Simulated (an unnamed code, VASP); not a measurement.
CuAu3: VASP beside the unnamed code

```xyz
4
Lattice="-1.9906 1.9906 4.0821 1.9906 -1.9906 4.0821 1.9906 1.9906 -4.0821" Properties=species:S:1:pos:R:3 pbc="T T T"
Au    0.0000    0.0000    4.0821
Au    1.9906    0.0000    2.0410
Au    0.0000    1.9906    2.0410
Cu    0.0000    0.0000    0.0000
```

Alike in both runs: task single point; functional PBEsol; k mesh 9 × 9 × 9; occupations fermi-dirac, width 0.05 eV; no spin polarisation.

```csv
,VASP,unnamed code
version,VASP 6.6.1,unnamed code
potentials or method,"VASP PAW PBE potentials, release 64 (Au, Cu), cutoff 520 eV","all-electron LAPW, scalar-relativistic"
```

The unnamed code gave:

```
gap on the k mesh at the Fermi level (eV)                     : none
pressure (GPa)                                                : -4.6
traceless stress, the component that is largest in VASP (GPa) : -0.16
```

Which values does VASP return?

gap on the k mesh at the Fermi level (eV): none; pressure (GPa): -4.6; traceless stress, the component that is largest in VASP (GPa): -0.17.

VASP's potentials were made for PBE, not for PBEsol. A gap of «none» marks a metal or a gap that the smearing closes. The unnamed code ran all-electron here, and VASP with PAW potentials.

Neither program's run includes spin-orbit coupling.

Time and hardware:

|  | VASP | unnamed code |
| --- | --- | --- |
| wall time | not given | 122 s |
| run on | 1 core | 2 threads |
| processor | Intel Xeon Platinum 8259CL (Skylake/Cascade Lake) | Intel Xeon at 2.5 GHz (Skylake/Cascade Lake) |
| launch command | `mpirun -np 1 vasp_std > vasp.out` | `dft run input.yaml --threads 2 --pin off --max-ram 8192MiB --backend cpu --events-out ev --progress --plain --runs-dir out` |

Each run was timed once on a shared host, so it is rough. A time includes anything else that the run computed. The unnamed code was a development build.
